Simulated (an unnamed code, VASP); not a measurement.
# Two plane-wave programs on Ge

```
Ge
1.0
     0.00000    2.74508    2.94197
     2.74508    0.00000    2.94197
     2.74508    2.74508    0.00000
Ge
2
Cartesian
  2.7291 2.7451 2.9420
  4.1336 4.1176 4.4130
```

Change from the starting cell: mode 4 frozen in at -0.016 Å, strain +e along z and -e/2 along x and y +0.0467.

Alike in both runs: task single point; functional LDA; k mesh 14 × 14 × 14; occupations gaussian, width 0.15 eV; no spin polarisation.

```csv
,VASP,unnamed code
version,VASP 6.6.1,unnamed code
potentials or method,"VASP PAW LDA potentials, release 64 (Ge_d)","scalar-relativistic, plane waves, PAW"
plane-wave cutoff (eV),520,420
valence electrons in the cell,28,28
```

|  | VASP | unnamed code | unnamed code less VASP |
| --- | --- | --- | --- |
| gap on the k mesh at the Fermi level (eV) | none | none | - |
| pressure (GPa) | 0.3 | 0.2 | -0.13 |
| traceless stress, the component that is largest in VASP (GPa) | -3.77 | -3.77 | +0.003 |
| rms of the force components (eV/Å) | 0.206 | 0.204 | -0.0021 |

The unnamed code warns that its potentials were made for another functional, while VASP's fit it. LDA's correlation is that of Perdew and Zunger in VASP and of Perdew and Wang (1992) in the unnamed code. Atom by atom the forces differ by 0.002 eV/Å (rms over components). A gap of «none» marks a metal or a gap that the smearing closes.

How long it took:

|  | VASP | unnamed code |
| --- | --- | --- |
| wall time | not given | 12 s |
| run on | 1 core | 1 thread |
| processor | Intel Xeon 6975P-C (Granite Rapids) | AMD EPYC 9R45 (Zen 5) |
| launch command | `mpirun -np 1 vasp_std > vasp.out` | `dft run input.yaml --threads 1 --pin off --max-ram 2048MiB --backend cpu --events-out ev --progress --plain --runs-dir out` |

Each time is that of a single run on a host shared with other jobs, which can slow it. A run may also have computed things that aren't shown. The unnamed code was a development build. These times show the scale of the cost.
